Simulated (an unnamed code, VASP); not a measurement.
**Zn7CdTe8: VASP beside the unnamed code**

```
Zn Cd Te
1.0
    -6.12099    6.12099    0.00000
    -6.12099    0.00000    6.12099
     0.00000    6.12099    6.12099
Zn Cd Te
7 1 8
Direct
  0.00000 0.00000 0.00000
  0.50088 0.99912 0.99912
  0.99912 0.50088 0.99912
  0.99912 0.99912 0.50088
  0.50088 0.50088 0.99912
  0.50088 0.99912 0.50088
  0.99912 0.50088 0.50088
  0.50000 0.50000 0.50000
  0.87500 0.87500 0.37501
  0.37008 0.88975 0.37008
  0.88975 0.37008 0.37008
  0.87500 0.87500 0.87500
  0.37008 0.37008 0.37008
  0.37501 0.87500 0.87500
  0.87500 0.37501 0.87500
  0.37008 0.37008 0.88975
```

Alike in both runs: functional PBEsol; k mesh 4 × 4 × 4; occupations gaussian, width 0.1 eV; no spin polarisation.

The unnamed code relaxed the structure, and its values are those at the end. VASP's run is a single point on that final structure, the one shown.

|  | VASP | unnamed code |
| --- | --- | --- |
| version | VASP 6.6.1 | unnamed code |
| potentials or method | VASP PAW PBE potentials, release 64 (Zn, Cd, Te) | scalar-relativistic, plane waves, PAW |
| plane-wave cutoff (eV) | 500 | 420 |
| valence electrons in the cell | 144 | 232 |

|  | VASP | unnamed code | unnamed code less VASP |
| --- | --- | --- | --- |
| gap on the k mesh at the Fermi level (eV) | 1.08 | 1.08 | -0.003 |
| least direct gap on the mesh (eV) | 1.08 | 1.08 | -0.003 |
| pressure (GPa) | 0.1 | 0.0 | -0.13 |

VASP's potentials were made for PBE, not for PBEsol. With one functional, cell and mesh, what is left measures potentials, basis and numerics. VASP's potentials hold 144 valence electrons a cell and the unnamed code's 232, so a difference there can come from the potentials and not from the codes.

Spin-orbit coupling is off throughout.

Cost of the runs:

- unnamed code: 68 s of wall time on 4 threads of an Intel Xeon Platinum 8259CL (Skylake/Cascade Lake), started by `dft run input.yaml --threads 4 --pin off --max-ram 10240MiB --backend cpu --events-out ev --progress --plain --runs-dir out`.

Each time is that of a single run on a shared host, so it is rough. The unnamed code's time covers its whole relaxation, of 5 steps. The unnamed code was a development build.
